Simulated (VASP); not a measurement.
# SnO (P4/nmm) in VASP: a series of runs, part 2 of 3

VASP 6.6.1. Earlier steps stand in the parts before.

## (3) Relaxation of cell and atoms, PBEsol

This run uses another cell than the first one, of 17.77 Å³/atom.

Contents of INCAR:

```
  PREC = Accurate
  ENCUT = 600
  EDIFF = 1E-6
  ISMEAR = -1
  SIGMA = 0.05
  LREAL = False
  LASPH = True
  NELM = 60
  ALGO = Normal
  ISIF = 3
  LWAVE = False
  LCHARG = False
  GGA = PS
  IBRION = 2
  NSW = 80
  EDIFFG = -0.02
```

Contents of KPOINTS:

```
regular mesh
0
Gamma
  7 7 6
```

Contents of POSCAR:

```
SnO
1.0
    3.8136952200      0.0000000000      0.0000000000
    0.0000000000      3.8136952200      0.0000000000
    0.0000000000      0.0000000000      4.8869133000
Sn O
2 2
Direct
    0.5000000000      0.0000000000      0.7646261400
    0.0000000000      0.5000000000      0.2353738600
    0.0000000000      0.0000000000      0.0000000000
    0.5000000000      0.5000000000      0.0000000000
```

Potentials or basis: VASP PAW PBE potentials, release 64 (Sn_d, O).

Started as:

```console
$ cat potpaw_PBE.64/Sn_d/POTCAR potpaw_PBE.64/O/POTCAR > POTCAR
$ mpirun -np 1 vasp_std > vasp.out
```

OUTCAR:

```text
PREC = Accurate
   ENCUT = 600
   EDIFF = 1E-6
   ISMEAR = -1
   LREAL = False
   LASPH = True
   NELM = 60
   ISIF = 3
   GGA = PS
   IBRION = 2
   NSW = 80
   EDIFFG = -0.02

 ion  position               nearest neighbor table
   1  0.500  0.000  0.765-   3 2.23   4 2.23   4 2.23   3 2.23   2 3.54   2 3.54   2 3.54   2 3.54
                             2 3.74   2 3.74   2 3.74   2 3.74
   2  0.000  0.500  0.235-   3 2.23   4 2.23   3 2.23   4 2.23   1 3.54   1 3.54   1 3.54   1 3.54
                             1 3.74   1 3.74   1 3.74   1 3.74
   3  0.000  0.000  0.000-   1 2.23   2 2.23   2 2.23   1 2.23
   4  0.500  0.500  0.000-   1 2.23   2 2.23   1 2.23   2 2.23

  LATTYP: Found a simple tetragonal cell.
 ALAT       =     3.8136952200
 C/A-ratio  =     1.2814116016

  Lattice vectors:

 A1 = (   3.8136952200,   0.0000000000,   0.0000000000)
 A2 = (   0.0000000000,   3.8136952200,   0.0000000000)
 A3 = (   0.0000000000,   0.0000000000,   4.8869133000)

Analysis of symmetry for initial positions (statically):
=====================================================================
 Subroutine PRICEL returns:
 Original cell was already a primitive cell.

 Routine SETGRP: Setting up the symmetry group for a
 simple tetragonal supercell.

 Subroutine GETGRP returns: Found 16 space group operations
 (whereof  8 operations were pure point group operations)
 out of a pool of 16 trial point group operations.

The static configuration has the point symmetry D_2d.
 The point group associated with its full space group is D_4h.

Analysis of symmetry for dynamics (positions and initial velocities):
=====================================================================
 Subroutine PRICEL returns:
 Original cell was already a primitive cell.

 Routine SETGRP: Setting up the symmetry group for a
 simple tetragonal supercell.

 Subroutine GETGRP returns: Found 16 space group operations
 (whereof  8 operations were pure point group operations)
 out of a pool of 16 trial point group operations.

The dynamic configuration has the point symmetry D_2d.
 The point group associated with its full space group is D_4h.

 Subroutine INISYM returns: Found 16 space group operations
 (whereof  8 operations are pure point group operations),
 and found     1 'primitive' translations

----------------------------------------------------------------------------------------

                                     Primitive cell

  volume of cell :      71.0766

  direct lattice vectors                    reciprocal lattice vectors
     3.813695220  0.000000000  0.000000000     0.262212878  0.000000000  0.000000000
     0.000000000  3.813695220  0.000000000     0.000000000  0.262212878  0.000000000
     0.000000000  0.000000000  4.886913300     0.000000000  0.000000000  0.204628144

  length of vectors
     3.813695220  3.813695220  4.886913300     0.262212878  0.262212878  0.204628144

  position of ions in fractional coordinates (direct lattice)
     0.500000000  0.000000000  0.764626140
     0.000000000  0.500000000  0.235373860
     0.000000000  0.000000000  0.000000000
     0.500000000  0.500000000  0.000000000

  ion indices of the primitive-cell ions
   primitive index   ion index
                 1           1
                 2           2
[... 53 lines left out ...]
  0.285714  0.000000  0.333333      8.000000
  0.428571  0.000000  0.333333      8.000000
 [... further k-points ...]
   k-points           NKPTS =     40   k-points in BZ     NKDIM =     40   number of bands    NBANDS=     24
   number of dos      NEDOS =    301   number of ions     NIONS =      4
   total plane-waves  NPLWV =  36000
   dimension x,y,z NGX =    30 NGY =   30 NGZ =   40
   dimension x,y,z NGXF=    60 NGYF=   60 NGZF=   80
   ions per type =               2   2
   NGX,Y,Z   is equivalent  to a cutoff of  13.08, 13.08, 13.61 a.u.
   NGXF,Y,Z  is equivalent  to a cutoff of  26.16, 26.16, 27.21 a.u.
 SYSTEM =  unknown system
   PREC   = accura    normal or accurate (medium, high low for compatibility)
   ISTART =      0    job   : 0-new  1-cont  2-samecut
   ICHARG =      2    charge: 1-file 2-atom 10-const
   ISPIN  =      1    spin polarized calculation?
   LNONCOLLINEAR =      F non collinear calculations
   LSORBIT =      F    spin-orbit coupling
   LASPH  =      T    aspherical Exc in radial PAW
   ENCUT  =  600.0 eV  44.10 Ry    6.64 a.u.   7.62  7.62  9.76*2*pi/ulx,y,z
   NELM   =     60;   NELMIN=  2; NELMDL= -5     # of ELM steps
   EDIFF  = 0.1E-05   stopping-criterion for ELM
   LREAL  =      F    real-space projection
   EDIFFG = -.2E-01   stopping-criterion for IOM
   NSW    =     80    number of steps for IOM
   IBRION =      2    ionic relax: 0-MD 1-quasi-New 2-CG
   NFREE  =      1    steps in history (QN), initial steepest desc. (CG)
   ISIF   =      3    stress and relaxation
   ISYM   =      2    0-nonsym 1-usesym 2-fastsym
   POTIM  = 0.5000    time-step for ionic-motion
   TEBEG  =    0.0;   TEEND  =   0.0 temperature during run
   PSTRESS=    0.0 pullay stress
   NELECT =      40.0000    total number of electrons
   NUPDOWN=      -1.0000    fix difference up-down
   EMIN   =  10.00;   EMAX   =-10.00  energy-range for DOS
   EFERMI =   0.00;   METHOD = LEGACY
   ISMEAR =    -1;   SIGMA  =   0.05  broadening in eV -4-tet -1-fermi 0-gaus
   EFERMI_NEDOS =   21; number of points for ismear=-14 and -15
   IALGO  =     38    algorithm
   IMIX   =      4    mixing-type and parameters
     AMIX     =   0.40;   BMIX     =  1.00
     AMIX_MAG =   1.60;   BMIX_MAG =  1.00
  volume/ion in A,a.u.               =      17.77       119.91
  Fermi-wavevector in a.u.,A,eV,Ry     =   1.351614  2.554180 24.855939  1.826860
  Thomas-Fermi vector in A             =   2.479021
   LORBIT       =      0    0 simple, 1 ext, 2 COOP (PROOUT), +10 PAW based schemes
   GGA     = PS    functional components
   LHFCALC =     F    Hartree Fock is set to
   AEXX    =    0.0000 exact exchange contribution
   IVDW    =     0    specifies the selected vdW correction
   LEPSILON=     F    determine dielectric tensor
   LRPA    =     F    only Hartree local field effects (RPA)
 conjugate gradient relaxation of ions
 non-spin polarized calculation
  energy-cutoff  :      600.00
  volume of cell :       71.08
 maximum number of plane-waves:      2399
   NGX = 15   NGY = 15   NGZ = 19

--------------------------------------- Ionic step        1  -------------------------------------------

 number of electron      40.0000019 magnetization

 Free energy of the ion-electron system (eV)
  ---------------------------------------------------
  ext. energy  EPLUGINS =         0.00000000
  ---------------------------------------------------
  free energy    TOTEN  =       -24.21189462 eV

  energy without entropy =      -24.21152213  energy(sigma->0) =      -24.21170837

------------------------ aborting loop because EDIFF is reached ----------------------------------------

  FORCE on cell =-STRESS in cart. coord.  units (eV):
  Direction    XX          YY          ZZ          XY          YZ          ZX
  --------------------------------------------------------------------------------------
  -------------------------------------------------------------------------------------
  Total       -0.1378610     -0.1378610     -0.1981948      0.0000000      0.0000000      0.0000000
  in kB       -3.1076022     -3.1076022     -4.4676210      0.0000000      0.0000000      0.0000000
  external PRESSURE =      -3.5609418 kB  Pullay stress =       0.0000000 kB
[... 253 lines left out ...]
--------------------------------------- Ionic step        8  -------------------------------------------

 number of electron      40.0000022 magnetization

 Free energy of the ion-electron system (eV)
  ---------------------------------------------------
  ext. energy  EPLUGINS =         0.00000000
  ---------------------------------------------------
  free energy    TOTEN  =       -24.22259020 eV

  energy without entropy =      -24.22063585  energy(sigma->0) =      -24.22161302

 E-fermi :   7.3087     XC(G=0): -10.6192

 val. band max:        7.2466716379   @ k =   0.0000   0.0000   0.0000
 cond. band min:       7.3583263080   @ k =   0.4286   0.4286   0.0000
 fundamental gap:      0.1116546701
 Fermi energy:         7.3087156677

 k-point     1 :       0.0000    0.0000    0.0000
  band No.  band energies     occupation
      1     -14.6702      2.00000
      2     -14.2350      2.00000
      3     -14.2350      2.00000
      4     -14.2235      2.00000
      5     -14.1837      2.00000
      6     -14.1809      2.00000
[... 637 lines left out ...]
     23      12.0616      0.00000
     24      13.3136      0.00000

 [... further k-points ...]

------------------------ aborting loop because EDIFF is reached ----------------------------------------

  FORCE on cell =-STRESS in cart. coord.  units (eV):
  Direction    XX          YY          ZZ          XY          YZ          ZX
  --------------------------------------------------------------------------------------
  -------------------------------------------------------------------------------------
  Total       -0.0198474     -0.0198474     -0.0188146      0.0000000      0.0000000      0.0000000
  in kB       -0.4638711     -0.4638711     -0.4397315      0.0000000      0.0000000      0.0000000
  external PRESSURE =      -0.4558245 kB  Pullay stress =       0.0000000 kB
[... 19 lines left out ...]
  FREE ENERGIE OF THE ION-ELECTRON SYSTEM (eV)
  ---------------------------------------------------
  free  energy   TOTEN  =       -24.2225901971 eV

  energy  without entropy=      -24.2206358459  energy(sigma->0) =      -24.22161302

 reached required accuracy - stopping structural energy minimisation
```

Run time: 2.7 min. Hardware: 1 thread of Intel Xeon 6975P-C (Granite Rapids), shared host; peak memory 0.23 GiB.

Results:

- Free energy: -24.2226 eV
- Relaxed volume: 17.14 Å³/atom
- Relaxed cell: a = 3.806 Å, b = 3.806 Å, c = 4.733 Å, α = 90.00°, β = 90.00°, γ = 90.00°
- Space group after relaxing (to 0.1 Å): P4/nmm (No. 129)
- Energy gained by relaxing: 2.7 meV/atom
- Ionic steps: 8
- Pressure after relaxing: 0.0 GPa
- Largest force after relaxing: 0.004 eV/Å
- Band gap on the k mesh: 0.11 eV (least direct gap 1.88 eV)

Forces on the atoms (eV/Å):
```
Sn   0.000  0.000  0.004
Sn   0.000  0.000 -0.004
O    0.000  0.000  0.000
O    0.000  0.000  0.000
```

The path:
| step | energy change (eV) | largest force (eV/Å) | pressure (GPa) | volume (Å³) |
| --- | --- | --- | --- | --- |
| 1 | 0.0000 | 0.1573 | -0.36 | 71.08 |
| 2 | -0.0028 | 0.0984 | -0.32 | 70.67 |
| 3 | -0.0057 | 0.0538 | -0.17 | 69.61 |
| 4 | -0.0077 | 0.0022 | 0.18 | 69.12 |
| 5 | -0.0088 | 0.0637 | 0.55 | 68.59 |
| 6 | -0.0104 | 0.0083 | 0.04 | 68.64 |
| 7 | -0.0106 | 0.0349 | -0.16 | 68.66 |
| 8 | -0.0107 | 0.0041 | -0.05 | 68.55 |

Final structure:
```
Sn O
1.0
     3.80582    0.00000    0.00000
     0.00000    3.80582    0.00000
     0.00000    0.00000    4.73282
Sn O
2 2
Direct
  0.50000 0.00000 0.75575
  0.00000 0.50000 0.24425
  0.00000 0.00000 0.00000
  0.50000 0.50000 0.00000
```

Caveat: semilocal functionals underestimate gaps, and a narrow one can read as zero; the PAW data sets were made with another functional, which shifts forces and pressure a little; spin-orbit coupling is left out, which moves the levels of the heavy elements.

(Part 2 of 3 ends here.)
